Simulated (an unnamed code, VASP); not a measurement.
LaAl4S in VASP and in the unnamed code

```
La Al S
1.0
     8.06443    0.00000    0.00000
     0.00000    4.27464    0.00000
     0.00000    0.00000    7.35444
La Al S
2 8 2
Direct
  0.25000 0.00000 0.37431
  0.75000 0.00000 0.62569
  0.00000 0.00000 0.00000
  0.50000 0.00000 0.00000
  0.25000 0.50000 0.05231
  0.75000 0.50000 0.94769
  0.04491 0.50000 0.74494
  0.45509 0.50000 0.74494
  0.54491 0.50000 0.25506
  0.95509 0.50000 0.25506
  0.25000 0.00000 0.74168
  0.75000 0.00000 0.25832
```

Alike in both runs: functional PBE; k mesh 3 × 6 × 4; occupations fermi-dirac, width 0.062 eV; no spin polarisation.

The unnamed code relaxed the structure, and its values are those at the end. VASP's run is a single point on that final structure, the one shown.

```csv
,VASP,unnamed code
version,VASP 6.6.1,unnamed code
potentials or method,"VASP PAW PBE potentials, release 64 (La, Al, S), cutoff 500 eV",PAW plane waves
valence electrons in the cell,58,58
```

VASP gave:

- pressure (GPa): 0.4

**Question.** Which values does the unnamed code return?

**Answer.** Pressure (GPa): 0.5.

The unnamed code's warnings: stress scf threshold loose.

Spin-orbit coupling is off throughout.
